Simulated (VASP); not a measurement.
LiW, 2 atoms in the cell. Symmetry: Pm-3m, No. 221, cubic system. The conventional cell has a = 2.975 Å, b = 2.975 Å, c = 2.975 Å, α = 90.00°, β = 90.00°, γ = 90.00°. Li (site symmetry m-3m) has 8 W at 2.58 Å and 6 Li at 2.97 Å within 3.4 Å. W (site symmetry m-3m) has 8 Li at 2.58 Å and 6 W at 2.97 Å within 3.4 Å. 

```yaml
Program: VASP 6.6.1
Task: single point
Functional: r2SCAN
Potentials_or_basis: VASP PAW PBE potentials, release 64 (Li_sv, W_sv)
Cutoff: 830 eV
k_mesh: 5 × 5 × 5
Occupations: methfessel-paxton, width 0.05 eV
Spin: no spin polarisation
Dipole_correction: no
Further_INCAR_settings: ALGO = Normal; EDIFF = 1e-06; NBANDS = 16
```

Potentials or basis: VASP PAW PBE potentials, release 64 (Li_sv, W_sv).

The run is started by

```sh
$ cat potpaw_PBE.64/Li_sv/POTCAR potpaw_PBE.64/W_sv/POTCAR > POTCAR
$ cp INCAR.step1 INCAR
$ mpirun -np 1 vasp_std > vasp.out
$ cp INCAR.step2 INCAR
$ mpirun -np 1 vasp_std > vasp.out
```

Hardware: 1 thread of Intel Xeon 8259CL, on a shared host.

Problem. Estimate the wall time of this run.

Solution. Run time: 76 s on 1 thread of Intel Xeon 8259CL (shared host), peak memory 0.14 GiB. Counts: k points 10.
